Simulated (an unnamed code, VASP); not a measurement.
# Pd: VASP beside the unnamed code

INCAR

```
AGGAC = 1.0
AGGAX = 1.0
ALDAC = 0.0
ALDAX = 1.0
ALGO = Normal
EDIFF = 1E-7
EDIFFG = -0.01
ENCUT = 500
GGA = B5
GGA_COMPAT = False
IBRION = 2
ISIF = 3
ISMEAR = -1
ISPIN = 2
LASPH = True
LCHARG = False
LMAXMIX = 4
LORBIT = 11
LREAL = False
LWAVE = False
MAGMOM = 0.5 0.5
NELM = 200
NELMIN = 4
NSW = 80
PREC = Accurate
SIGMA = 0.05
```

KPOINTS

```
k-points
0
Gamma
  10 10 10
```

The input POSCAR:

```
Pd
1.0
    0.0000000000      2.7082278367      2.7082278367
    2.7082278367      0.0000000000      2.7082278367
    2.7082278367      2.7082278367      0.0000000000
Pd
2
Direct
    0.1250000000      0.1250000000      0.1250000000
    0.8750000000      0.8750000000      0.8750000000
```

Input for the unnamed code:

```yaml
crystal:
  lattice:
    - [0.0, 2.7082278367, 2.7082278367]
    - [2.7082278367, 0.0, 2.7082278367]
    - [2.7082278367, 2.7082278367, 0.0]
  atoms:
    - { symbol: Pd, position: [0.125, 0.125, 0.125], spin: 0.5 }
    - { symbol: Pd, position: [0.875, 0.875, 0.875], spin: 0.5 }
hamiltonian:
  xc: blyp
  pseudopotentials:
    kind: paw
    paw:
      Pd: "pseudopotentials/Pd.paw"
basis:
  ecutwfc: 420
  fft_grid_basis: typed
kpoints:
  mp_grid: { grid: [10, 10, 10], shift: [0, 0, 0] }
magnetization:
  spin_polarized: true
scf:
  occupations: { method: fermi_dirac, width: 0.05 }
relax:
  max_steps: 60
  f_tol: 0.01
  cell: {}
output:
  write_density: true
  write_potential: true
  elf: true
  volumetric_format: npy
```

Alike in both runs: task relaxation of cell and atoms; functional BLYP; k mesh 10 × 10 × 10; occupations fermi-dirac, width 0.05 eV; collinear spin.

|  | VASP | unnamed code |
| --- | --- | --- |
| version | VASP 6.6.1 | unnamed code |
| potentials or method | VASP PAW PBE potentials, release 64 (Pd), cutoff 500 eV | plane waves (420 eV) with PAW, scalar-relativistic |
| valence electrons in the cell | 20 | 36 |

VASP gave:

- net moment per atom (μB): 0.44
- size of the moment on the site where the two differ most (μB): 0.43
- relaxed volume (Å³/atom): 26.02
- relaxed cell length with the largest relative difference (Å): 4.190

**Question.** Which values does the unnamed code return?

**Answer.** net moment per atom (μB): 0.44; size of the moment on the site where the two differ most (μB): 0.43; relaxed volume (Å³/atom): 26.06; relaxed cell length with the largest relative difference (Å): 4.193.

VASP's potentials were made for PBE, not for BLYP. Site moments also hang on the region over which each program counts them. VASP's potentials hold 20 valence electrons a cell and the unnamed code's 36, so a difference there can come from the potentials and not from the codes.

Noted on VASP's run: the volume moved by over 15 %.
